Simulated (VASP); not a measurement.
A run of VASP 6.6.1 is set up as follows.

INCAR

```
ALGO = Normal
EDIFF = 1E-6
ENCUT = 500
GGA = PE
GGA_COMPAT = F
ISIF = 2
ISMEAR = 0
LASPH = T
LCHARG = F
LREAL = F
LWAVE = F
NBANDS = 28
NELM = 120
PREC = Accurate
SIGMA = 0.1
```

KPOINTS

```
k-points
0
Gamma
  4 4 2
```

POSCAR

```
Si2Te4S
1.0
    5.5764840011      0.0000000000      0.0000000000
    0.0000000000      5.5764840011      0.0000000000
    0.0000000000      0.0000000000      7.6816203250
Si Te S
2 4 1
Direct
    0.0000000000      0.5000000000      0.5000000000
    0.5000000000      0.0000000000      0.5000000000
    0.7540157966      0.7540157966      0.2792814267
    0.2459842034      0.7540157966      0.7207185733
    0.2459842034      0.2459842034      0.2792814267
    0.7540157966      0.2459842034      0.7207185733
    0.0000000000      0.0000000000      0.0000000000
```

Potentials or basis: VASP PAW PBE potentials, release 64 (Si, Te, S).

Command:

```sh
$ cat potpaw_PBE.64/Si/POTCAR potpaw_PBE.64/Te/POTCAR potpaw_PBE.64/S/POTCAR > POTCAR
$ mpirun -np 1 vasp_std > vasp.out
```

Question: What does it give for the band gap on the k mesh?

Answer: Zero (bands 19 and 20 overlap by 0.20 eV).

Question: Predict the largest force.

Answer: 0.035 eV/Å.

Question: Predict the pressure.

Answer: -0.1 GPa.

Stress tensor (GPa, compression positive):
```
-0.09  0.00  0.00
 0.00 -0.09  0.00
 0.00  0.00  0.00
```

Caveat: the k points lie up to 0.41 Å⁻¹ apart; spin-orbit coupling is left out, which moves the levels of the heavy elements.

The PBE single point behind this (7 atoms in its input) took 2.7 min (wall time) on one MPI rank of Intel Xeon (Emerald Rapids). The host was shared, so the time is rough.
